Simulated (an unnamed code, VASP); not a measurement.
SnSe in VASP and in the unnamed code

Contents of INCAR:

```
PREC     = Accurate       # precision mode
ENCUT    = 600            # plane-wave cutoff, eV
EDIFF    = 1E-7           # SCF threshold, eV
ISMEAR   = -1             # smearing method
SIGMA    = 0.05           # smearing width, eV
LREAL    = F              # projectors in reciprocal space
LASPH    = T              # aspherical terms in the spheres
NELM     = 100            # most SCF steps
ALGO     = Normal         # electronic algorithm
ISIF     = 3              # what is computed and relaxed
LWAVE    = F              # write WAVECAR
LCHARG   = F              # write CHGCAR
GGA      = PE             # functional
IBRION   = 2              # ionic algorithm
NSW      = 60             # ionic steps
EDIFFG   = -0.01          # ionic threshold
```

KPOINTS

```
Automatic mesh
0
Gamma
  6 6 3
```

File POSCAR:

```
SnSe
1.0
    4.2853274191      0.0000000000      0.0000000000
    0.0000000000      4.2853274191      0.0000000000
    0.0000000000      0.0000000000     10.9906921300
Sn Se
2 2
Direct
    0.0000000000      0.5000000000      0.6277708900
    0.5000000000      0.0000000000      0.3722291100
    0.0000000000      0.5000000000      0.3839605100
    0.5000000000      0.0000000000      0.6160394900
```

File input.yaml:

```yaml
crystal:
  lattice:
    - [4.2853274191, 0.0, 0.0]
    - [0.0, 4.2853274191, 0.0]
    - [0.0, 0.0, 10.99069213]
  atoms:
    - { symbol: Sn, position: [0.0, 0.5, 0.62777089] }
    - { symbol: Sn, position: [0.5, 0.0, 0.37222911] }
    - { symbol: Se, position: [0.0, 0.5, 0.38396051] }
    - { symbol: Se, position: [0.5, 0.0, 0.61603949] }
hamiltonian:
  xc: pbe
  pseudopotentials: { kind: paw }
kpoints:
  mp_grid: { grid: [6, 6, 3] }
scf:
  occupations: { method: fermi_dirac, width: 0.05 }
output:
  forces: true
  stress: true
  eigenvalues: true
  write_density: true
  write_potential: true
  elf: true
  volumetric_format: npy
relax:
  f_tol: 0.01
  max_steps: 40
  cell: { stress_tol: 0.05 }
```

Alike in both runs: task relaxation of cell and atoms; functional PBE; k mesh 6 × 6 × 3; occupations fermi-dirac, width 0.05 eV; no spin polarisation.

```csv
,VASP,unnamed code
version,VASP 6.6.1,unnamed code
potentials or method,"VASP PAW PBE potentials, release 64 (Sn_d, Se)",unnamed-code PAW
plane-wave cutoff (eV),600,420
valence electrons in the cell,40,60
```

```tsv
	VASP	unnamed code	unnamed code less VASP
gap on the k mesh at the Fermi level, each at its own relaxed structure (eV)	1.51	1.51	+0.004
relaxed volume (Å³/atom)	51.50	51.12	-0.378
relaxed length of the cell vector where the two differ most in proportion (Å)	11.064	10.989	-0.0754
```

VASP's potentials hold 40 valence electrons a cell and the unnamed code's 60, so a difference there can come from the potentials and not from the codes.

Noted on the unnamed code's run: odd divisions of the mesh miss points on the zone boundary, where band edges often lie, so the gap on the mesh can be too wide; the plane-wave basis is chosen anew once the cell has moved, so the energies of steps on either side of that aren't comparable.

Run times:

|  | VASP | unnamed code |
| --- | --- | --- |
| wall time | not given | 20 s |
| run on | 1 core | 2 threads |
| processor | Intel Xeon Platinum 8259CL (Skylake/Cascade Lake) | Arm Neoverse V2 |
| launch command | `mpirun -np 1 vasp_std > vasp.out` | `dft run input.yaml --threads 2 --pin off --max-ram 5632MiB --backend cpu --events-out ev --progress --plain --runs-dir out` |

Each time is that of a single run on a shared host, so it is rough. The unnamed code's time covers its whole relaxation, of 4 steps. The unnamed code was a development build. These times show the scale of the cost.
